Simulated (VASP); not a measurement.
# InAs (F-43m) in VASP: single point with PBE+D4

Aim: the single point of InAs with PBE+D4.

Everything below comes from runs of VASP 6.6.1. Logs are shortened: lines on timing, memory, paths and dates and some standing lists are left out, and cuts for length are marked.

## (1) The cell of the first run

The structure is cubic, space group F-43m (No. 216). Conventional cell: a = 6.100 Å, b = 6.100 Å, c = 6.100 Å, α = 90.00°, β = 90.00°, γ = 90.00°. In (site symmetry -43m) has 4 As at 2.64 Å within 3.5 Å. Within 3.5 Å of As (site symmetry -43m) lie 4 In at 2.64 Å.

## (2) Single point, PBE+D4

INCAR

```
SYSTEM = InAs
  ALGO = Normal
  EDIFF = 1E-6
  ENCUT = 500
  GGA = PE
  GGA_COMPAT = .FALSE.
  ISIF = 2
  ISMEAR = 0
  IVDW = 13
  LASPH = .TRUE.
  LCHARG = .FALSE.
  LREAL = .FALSE.
  LWAVE = .FALSE.
  NBANDS = 16
  NELM = 120
  PREC = Accurate
  SIGMA = 0.1
```

KPOINTS

```
k-points
0
G
  6 6 6
  0 0 0
```

POSCAR

```
InAs
1.0
    0.0000000000      3.0500000000      3.0500000000
    3.0500000000      0.0000000000      3.0500000000
    3.0500000000      3.0500000000      0.0000000000
In As
1 1
Direct
    0.0000000000      0.0000000000      0.0000000000
    0.2500000000      0.2500000000      0.2500000000
```

Potentials or basis: VASP PAW PBE potentials, release 64 (In_d, As).

Run with:

```sh
$ cat potpaw_PBE.64/In_d/POTCAR potpaw_PBE.64/As/POTCAR > POTCAR
$ mpirun -np 1 vasp_std > vasp.out
```

OUTCAR:

```text
SYSTEM = InAs
   EDIFF = 1E-6
   ENCUT = 500
   GGA = PE
   ISIF = 2
   ISMEAR = 0
   IVDW = 13
   LASPH = .TRUE.
   LREAL = .FALSE.
   NELM = 120
   PREC = Accurate

 ion  position               nearest neighbor table
   1  0.000  0.000  0.000-   2 2.64   2 2.64   2 2.64   2 2.64
   2  0.250  0.250  0.250-   1 2.64   1 2.64   1 2.64   1 2.64

  LATTYP: Found a face centered cubic cell.
 ALAT       =     6.1000000000

  Lattice vectors:

 A1 = (   0.0000000000,   3.0500000000,   3.0500000000)
 A2 = (   3.0500000000,   0.0000000000,   3.0500000000)
 A3 = (   3.0500000000,   3.0500000000,   0.0000000000)

Analysis of symmetry for initial positions (statically):
=====================================================================
 Subroutine PRICEL returns:
 Original cell was already a primitive cell.

 Routine SETGRP: Setting up the symmetry group for a
 face centered cubic supercell.

 Subroutine GETGRP returns: Found 24 space group operations
 (whereof 24 operations were pure point group operations)
 out of a pool of 48 trial point group operations.

The static configuration has the point symmetry T_d .

Analysis of symmetry for dynamics (positions and initial velocities):
=====================================================================
 Subroutine PRICEL returns:
 Original cell was already a primitive cell.

 Routine SETGRP: Setting up the symmetry group for a
 face centered cubic supercell.

 Subroutine GETGRP returns: Found 24 space group operations
 (whereof 24 operations were pure point group operations)
 out of a pool of 48 trial point group operations.

The dynamic configuration has the point symmetry T_d .

 Subroutine INISYM returns: Found 24 space group operations
 (whereof 24 operations are pure point group operations),
 and found     1 'primitive' translations

----------------------------------------------------------------------------------------

                                     Primitive cell

  volume of cell :      56.7452

  direct lattice vectors                    reciprocal lattice vectors
     0.000000000  3.050000000  3.050000000    -0.163934426  0.163934426  0.163934426
     3.050000000  0.000000000  3.050000000     0.163934426 -0.163934426  0.163934426
     3.050000000  3.050000000  0.000000000     0.163934426  0.163934426 -0.163934426

  length of vectors
     4.313351365  4.313351365  4.313351365     0.283942755  0.283942755  0.283942755

  position of ions in fractional coordinates (direct lattice)
     0.000000000  0.000000000  0.000000000
     0.250000000  0.250000000  0.250000000

  ion indices of the primitive-cell ions
   primitive index   ion index
                 1           1
                 2           2

----------------------------------------------------------------------------------------

 KPOINTS: k-points

Automatic generation of k-mesh.
 Grid dimensions read from file:
 generate k-points for:    6    6    6

 Generating k-lattice:

  Cartesian coordinates                     Fractional coordinates (reciprocal lattice)
    -0.027322404  0.027322404  0.027322404     0.166666667  0.000000000  0.000000000
     0.027322404 -0.027322404  0.027322404     0.000000000  0.166666667  0.000000000
     0.027322404  0.027322404 -0.027322404     0.000000000  0.000000000  0.166666667

  Length of vectors
     0.047323793  0.047323793  0.047323793

  Shift w.r.t. Gamma in fractional coordinates (k-lattice)
     0.000000000  0.000000000  0.000000000

 Subroutine IBZKPT returns following result:
 ===========================================

 Found     16 irreducible k-points:

 Following reciprocal coordinates:
            Coordinates               Weight
  0.000000  0.000000  0.000000      1.000000
  0.166667  0.000000  0.000000      8.000000
  0.333333  0.000000  0.000000      8.000000
  0.500000  0.000000  0.000000      4.000000
  0.166667  0.166667  0.000000      6.000000
  0.333333  0.166667  0.000000     24.000000
[... 8 lines left out ...]
 -0.333333  0.333333  0.166667     24.000000
 -0.333333  0.500000  0.166667     12.000000
   k-points           NKPTS =     16   k-points in BZ     NKDIM =     16   number of bands    NBANDS=     16
   number of dos      NEDOS =    301   number of ions     NIONS =      2
   total plane-waves  NPLWV =  32768
   dimension x,y,z NGX =    32 NGY =   32 NGZ =   32
   dimension x,y,z NGXF=    64 NGYF=   64 NGZF=   64
   ions per type =               1   1
   NGX,Y,Z   is equivalent  to a cutoff of  12.33, 12.33, 12.33 a.u.
   NGXF,Y,Z  is equivalent  to a cutoff of  24.67, 24.67, 24.67 a.u.
 SYSTEM =  InAs
   PREC   = accura    normal or accurate (medium, high low for compatibility)
   ISTART =      0    job   : 0-new  1-cont  2-samecut
   ICHARG =      2    charge: 1-file 2-atom 10-const
   ISPIN  =      1    spin polarized calculation?
   LNONCOLLINEAR =      F non collinear calculations
   LSORBIT =      F    spin-orbit coupling
   LASPH  =      T    aspherical Exc in radial PAW
   ENCUT  =  500.0 eV  36.75 Ry    6.06 a.u.   7.86  7.86  7.86*2*pi/ulx,y,z
   NELM   =    120;   NELMIN=  2; NELMDL= -5     # of ELM steps
   EDIFF  = 0.1E-05   stopping-criterion for ELM
   LREAL  =      F    real-space projection
   EDIFFG = 0.1E-04   stopping-criterion for IOM
   NSW    =      0    number of steps for IOM
   IBRION =     -1    ionic relax: 0-MD 1-quasi-New 2-CG
   NFREE  =      0    steps in history (QN), initial steepest desc. (CG)
   ISIF   =      2    stress and relaxation
   ISYM   =      2    0-nonsym 1-usesym 2-fastsym
   POTIM  = 0.5000    time-step for ionic-motion
   TEBEG  =    0.0;   TEEND  =   0.0 temperature during run
   PSTRESS=    0.0 pullay stress
   NELECT =      18.0000    total number of electrons
   NUPDOWN=      -1.0000    fix difference up-down
   EMIN   =  10.00;   EMAX   =-10.00  energy-range for DOS
   EFERMI =   0.00;   METHOD = LEGACY
   ISMEAR =     0;   SIGMA  =   0.10  broadening in eV -4-tet -1-fermi 0-gaus
   EFERMI_NEDOS =   21; number of points for ismear=-14 and -15
   IALGO  =     38    algorithm
   IMIX   =      4    mixing-type and parameters
     AMIX     =   0.40;   BMIX     =  1.00
     AMIX_MAG =   1.60;   BMIX_MAG =  1.00
  volume/ion in A,a.u.               =      28.37       191.47
  Fermi-wavevector in a.u.,A,eV,Ry     =   1.116493  2.109865 16.960419  1.246556
  Thomas-Fermi vector in A             =   2.253107
   LORBIT       =      0    0 simple, 1 ext, 2 COOP (PROOUT), +10 PAW based schemes
   GGA     = PE    functional components
   LHFCALC =     F    Hartree Fock is set to
   AEXX    =    0.0000 exact exchange contribution
   IVDW    =    13    specifies the selected vdW correction
   LEPSILON=     F    determine dielectric tensor
   LRPA    =     F    only Hartree local field effects (RPA)
 non-spin polarized calculation
 Gauss-broadening in eV      SIGMA  =   0.10
  energy-cutoff  :      500.00
  volume of cell :       56.75
 maximum number of plane-waves:      1459
   NGX = 15   NGY = 15   NGZ = 15

 number of electron      17.9999994 magnetization

 Free energy of the ion-electron system (eV)
  ---------------------------------------------------
  ext. energy  EPLUGINS =         0.00000000
  ---------------------------------------------------
  free energy    TOTEN  =        -7.68401884 eV

  energy without entropy =       -7.68330459  energy(sigma->0) =       -7.68366172

 E-fermi :   4.2833     XC(G=0):  -8.9757

 val. band max:        4.2528705273   @ k =   0.0000   0.0000   0.0000
 cond. band min:       5.1503918782   @ k =   0.5000   0.0000   0.0000
 fundamental gap:      0.8975213509
 Fermi energy:         4.2833289062

 k-point     1 :       0.0000    0.0000    0.0000
  band No.  band energies     occupation
      1     -10.0942      2.00000
      2     -10.0942      2.00000
      3     -10.0942      2.00000
      4      -9.9793      2.00000
      5      -9.9793      2.00000
      6      -7.4421      2.00000
[... 8 lines left out ...]
     15      13.8625      0.00000
     16      13.8625      0.00000

 k-point     2 :       0.1667    0.0000    0.0000
  band No.  band energies     occupation
      1     -10.1240      2.00000
      2     -10.0853      2.00000
      3     -10.0853      2.00000
      4      -9.9792      2.00000
      5      -9.9792      2.00000
      6      -7.1732      2.00000
[... 8 lines left out ...]
     15      12.8138      0.00000
     16      12.8138      0.00000

 k-point     3 :       0.3333    0.0000    0.0000
  band No.  band energies     occupation
      1     -10.1788      2.00000
      2     -10.0707      2.00000
      3     -10.0707      2.00000
      4      -9.9757      2.00000
      5      -9.9757      2.00000
      6      -6.5068      2.00000
[... 8 lines left out ...]
     15      13.2719      0.00000
     16      13.2719      0.00000

 k-point     4 :       0.5000    0.0000    0.0000
  band No.  band energies     occupation
      1     -10.2044      2.00000
      2     -10.0654      2.00000
      3     -10.0654      2.00000
      4      -9.9718      2.00000
      5      -9.9718      2.00000
      6      -6.0517      2.00000
[... 8 lines left out ...]
     15      14.9052      0.00000
     16      14.9052      0.00000
[... 172 lines left out ...]
 k-point    14 :       0.5000    0.3333    0.1667
  band No.  band energies     occupation
      1     -10.2170      2.00000
      2     -10.0539      2.00000
      3     -10.0427      2.00000
      4      -9.9926      2.00000
      5      -9.9688      2.00000
      6      -6.0024      2.00000
[... 8 lines left out ...]
     15      14.7394      0.00000
     16      16.0649      0.00000

 k-point    15 :      -0.3333    0.3333    0.1667
  band No.  band energies     occupation
      1     -10.2284      2.00000
      2     -10.0535      2.00000
      3     -10.0351      2.00000
      4      -9.9889      2.00000
      5      -9.9721      2.00000
      6      -5.6545      2.00000
[... 8 lines left out ...]
     15      14.9899      0.00000
     16      15.8774      0.00000

 k-point    16 :      -0.3333    0.5000    0.1667
  band No.  band energies     occupation
      1     -10.2436      2.00000
      2     -10.0413      2.00000
      3     -10.0254      2.00000
      4      -9.9989      2.00000
      5      -9.9668      2.00000
      6      -5.5035      2.00000
[... 8 lines left out ...]
     15      15.7378      0.00000
     16      15.9794      0.00000

------------------------ aborting loop because EDIFF is reached ----------------------------------------

  DFT-D4 for vdW energy calculation

  Edisp (eV):   -0.67391

  FORCE on cell =-STRESS in cart. coord.  units (eV):
  Direction    XX          YY          ZZ          XY          YZ          ZX
  --------------------------------------------------------------------------------------
  -------------------------------------------------------------------------------------
  Total       0.12649     0.12649     0.12649     0.00000     0.00000     0.00000
  in kB       3.57142     3.57142     3.57142     0.00000     0.00000     0.00000
  external pressure =        3.57 kB  Pullay stress =        0.00 kB

 VOLUME and BASIS-vectors are now :
 -----------------------------------------------------------------------------
  energy-cutoff  :      500.00
  volume of cell :       56.75
      direct lattice vectors                 reciprocal lattice vectors
     0.000000000  3.050000000  3.050000000    -0.163934426  0.163934426  0.163934426
     3.050000000  0.000000000  3.050000000     0.163934426 -0.163934426  0.163934426
     3.050000000  3.050000000  0.000000000     0.163934426  0.163934426 -0.163934426

 POSITION                                       TOTAL-FORCE (eV/Angst)
 -----------------------------------------------------------------------------------
      0.00000      0.00000      0.00000         0.000000     -0.000000     -0.000000
      1.52500      1.52500      1.52500        -0.000000      0.000000      0.000000
 -----------------------------------------------------------------------------------
    total drift:                                0.000000      0.000000     -0.000000

  FREE ENERGIE OF THE ION-ELECTRON SYSTEM (eV)
  ---------------------------------------------------
  free  energy   TOTEN  =        -8.3579331314 eV

  energy  without entropy=       -8.3572188863  energy(sigma->0) =       -8.35757601
```

It took 14 s on 1 thread of Intel Xeon 8481C, shared host; peak memory 0.18 GiB.

What came out:

- Free energy: -8.3579 eV
- Pressure: 0.4 GPa
- Band gap on the k mesh: zero (filled and empty bands touch)
- Dispersion energy per atom: -0.337 eV

Caveat: semilocal functionals underestimate gaps, and a narrow one can read as zero; spin-orbit coupling is left out, which moves the levels of the heavy elements.

The gap in the log of VASP goes by the Fermi energy; the results here count the filled bands.